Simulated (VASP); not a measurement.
Write the native input for VASP 6.6.1 that does the following.

| Quantity | Value |
| --- | --- |
| Task | single point |
| Functional | PBEsol |
| Dispersion | D3(BJ) |
| Potentials or basis | VASP PAW PBE potentials, release 64 (Se, Ta_pv) |
| Cutoff | 400 eV |
| k mesh | 12 × 12 × 1 |
| Occupations | gaussian, width 0.04 eV |
| Spin | no spin polarisation |
| Dipole correction | yes |
| Further INCAR settings | ALGO = Normal; EDIFF = 1e-06; NBANDS = 18; NELMDL = -8 |

The structure of TaSe2 (v_r1.a) lies in POSCAR:

```
TaSe2
1.0
    3.3683163417      0.0000000000      0.0000000000
   -1.6841581709      2.9170475199      0.0000000000
    0.0000000000      0.0000000000     25.0200000000
Se Ta
2 1
Direct
    0.6666666667      0.3333333333      0.3087480628
    0.6666666667      0.3333333333      0.4429782847
    0.3333333333      0.6666666667      0.3762366442
```

One way to write it, as run:

INCAR

```
PREC     = Accurate       # precision mode
ENCUT    = 400            # plane-wave cutoff, eV
EDIFF    = 1E-6           # SCF threshold, eV
ISMEAR   = 0              # smearing method
SIGMA    = 0.04           # smearing width, eV
LREAL    = False          # projectors in reciprocal space
LASPH    = True           # aspherical terms in the spheres
NELM     = 120            # most SCF steps
ALGO     = Normal         # electronic algorithm
ISIF     = 2              # what is computed and relaxed
LWAVE    = False          # write WAVECAR
LCHARG   = True           # write CHGCAR
LDIPOL   = True         
IDIPOL   = 3            
DIPOL    = 0.5 0.5 0.376
GGA      = PS             # functional
IVDW     = 12             # dispersion correction
LELF     = True           # ELF
LVHAR    = True         
LVACPOTAV= True         
NBANDS   = 18             # bands
GGA_COMPAT= False        
NELMDL   = -8
```

KPOINTS

```
regular mesh
0
Gamma
  12 12 1
```

Potentials or basis: VASP PAW PBE potentials, release 64 (Se, Ta_pv).

Command:

```bash
$ cat potpaw_PBE.64/Se/POTCAR potpaw_PBE.64/Ta_pv/POTCAR > POTCAR
$ mpirun -np 1 vasp_std > vasp.out
```

Results of the run:

```yaml
Largest_force: 0.208 eV/Å
Dispersion_energy_per_atom: -0.280 eV
Work_function_of_the_upper_face: 5.38 eV
Work_function_of_the_lower_face: 5.42 eV
```

Caveat: the PAW data sets were made with another functional, which shifts forces and pressure a little.

Wall time 88 s on 1 thread of Intel(R) Xeon(R) Platinum 8375C CPU @ 2.90GHz (Ice Lake), on a shared host, peak memory 0.32 GiB.
